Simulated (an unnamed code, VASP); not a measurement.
# Ga3Sb2P in VASP and in the unnamed code

```xyz
6
Lattice="4.1866 0.0000 0.0000 -2.0933 3.6257 0.0000 0.0000 0.0000 10.2449" Properties=species:S:1:pos:R:3 pbc="T T T"
P     0.0000    0.0000   -0.0084
Sb    0.0000    2.4171    3.3233
Sb    2.0933    1.2086    6.9141
Ga    0.0000    2.4171    0.6644
Ga    2.0933    1.2086    4.2789
Ga    0.0000    0.0000    7.8787
```

Alike in both runs: task single point; functional r2SCAN; k mesh 12 × 12 × 4; occupations fermi-dirac, width 0.02 eV; no spin polarisation.

```csv
,VASP,unnamed code
version,VASP 6.6.1,unnamed code
potentials or method,"VASP PAW PBE potentials, release 64 (P, Sb, Ga_d)","plane waves, PAW"
plane-wave cutoff (eV),550,500
valence electrons in the cell,54,74
```

|  | VASP | unnamed code | unnamed code less VASP |
| --- | --- | --- | --- |
| pressure (GPa) | 0.0 | -0.1 | -0.09 |
| traceless stress, the component that is largest in VASP (GPa) | 0.16 | 0.16 | -0.001 |
| rms of the force components (eV/Å) | 0.020 | 0.024 | +0.0036 |

VASP's potentials were made for PBE, not for r2SCAN. Atom by atom the forces differ by 0.005 eV/Å (rms over components). The functional is the same, so the differences come from potentials, cutoffs and numerics. VASP's potentials hold 54 valence electrons a cell and the unnamed code's 74, so a difference there can come from the potentials and not from the codes.

Spin-orbit coupling is off throughout.

Time and hardware:

- unnamed code: 26 s of wall time on 4 threads of an Arm Neoverse V2, started by `dft run input.yaml --threads 4 --pin off --max-ram 6451MiB --backend cpu --events-out ev --progress --plain --runs-dir out`.

Each run was timed once on a shared host, so it is rough. A time includes anything else that the run computed. The unnamed code was a development build.
